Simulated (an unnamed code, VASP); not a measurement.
# Two plane-wave programs on Ni

INCAR

```
ALGO     = Normal         # electronic algorithm
EDIFF    = 1E-7           # SCF threshold, eV
ENCUT    = 520            # plane-wave cutoff, eV
GGA      = RP             # functional
ISIF     = 2              # what is computed and relaxed
ISMEAR   = -1             # smearing method
ISPIN    = 2              # spin polarisation
LASPH    = True           # aspherical terms in the spheres
LCHARG   = False          # write CHGCAR
LMAXMIX  = 4              # l up to which the mixer works
LORBIT   = 11             # projections on sites
LREAL    = False          # projectors in reciprocal space
LWAVE    = False          # write WAVECAR
MAGMOM   = 0.612          # initial moments
NBANDS   = 15             # bands
NELM     = 150            # most SCF steps
PREC     = Accurate       # precision mode
SIGMA    = 0.05           # smearing width, eV
```

Contents of KPOINTS:

```
k-points
0
Gamma
  18 18 18
```

POSCAR

```
Ni
1.0
   -1.4141234147      1.4141234147      1.4141234147
    1.4141234147     -1.4141234147      1.4141234147
    1.4141234147      1.4141234147     -1.4141234147
Ni
1
Direct
    0.0000000000      0.0000000000      0.0000000000
```

Input for the unnamed code:

```yaml
crystal:
  lattice:
    - [-1.4141234147, 1.4141234147, 1.4141234147]
    - [1.4141234147, -1.4141234147, 1.4141234147]
    - [1.4141234147, 1.4141234147, -1.4141234147]
  atoms:
    - { symbol: Ni, position: [0.0, 0.0, 0.0], spin: 0.612 }
hamiltonian:
  xc: rpbe
  pseudopotentials:
    kind: paw
    paw:
      Ni: "pseudopotentials/Ni.paw"
basis:
  ecutwfc: 420
  fft_grid_basis: typed
kpoints:
  mp_grid: { grid: [18, 18, 18], shift: [0, 0, 0] }
magnetization:
  spin_polarized: true
scf:
  occupations: { method: fermi_dirac, width: 0.05 }
  lower_state_search: "off"
output:
  stress: true
```

Alike in both runs: task single point; functional RPBE; k mesh 18 × 18 × 18; occupations fermi-dirac, width 0.05 eV; collinear spin.

```csv
,VASP,unnamed code
version,VASP 6.6.1,unnamed code
potentials or method,"VASP PAW PBE potentials, release 64 (Ni)","plane waves (420 eV) with PAW, scalar-relativistic"
plane-wave cutoff (eV),520,420
valence electrons in the cell,10,18
```

|  | VASP | unnamed code | unnamed code less VASP |
| --- | --- | --- | --- |
| pressure (GPa) | 0.2 | 0.1 | -0.12 |
| net moment per atom (μB) | 0.58 | 0.58 | +0.007 |
| size of the moment on the site where the two differ most (μB) | 0.59 | 0.62 | +0.030 |

VASP's potentials were made for PBE, not for RPBE. Site moments also hang on the region over which each program counts them. VASP's potentials hold 10 valence electrons a cell and the unnamed code's 18, so a difference there can come from the potentials and not from the codes.

Time and hardware:

|  | unnamed code | VASP |
| --- | --- | --- |
| wall time | 3.2 s | not given |
| run on | 2 threads | 1 core |
| processor | Arm Neoverse V2 | Intel Xeon 8259CL |
| launch command | not recorded | `mpirun -np 1 vasp_std > vasp.out` |

Each time is that of a single run on a shared host, so it is rough. A time includes anything else that the run computed. The unnamed code was a development build. These times show the scale of the cost.
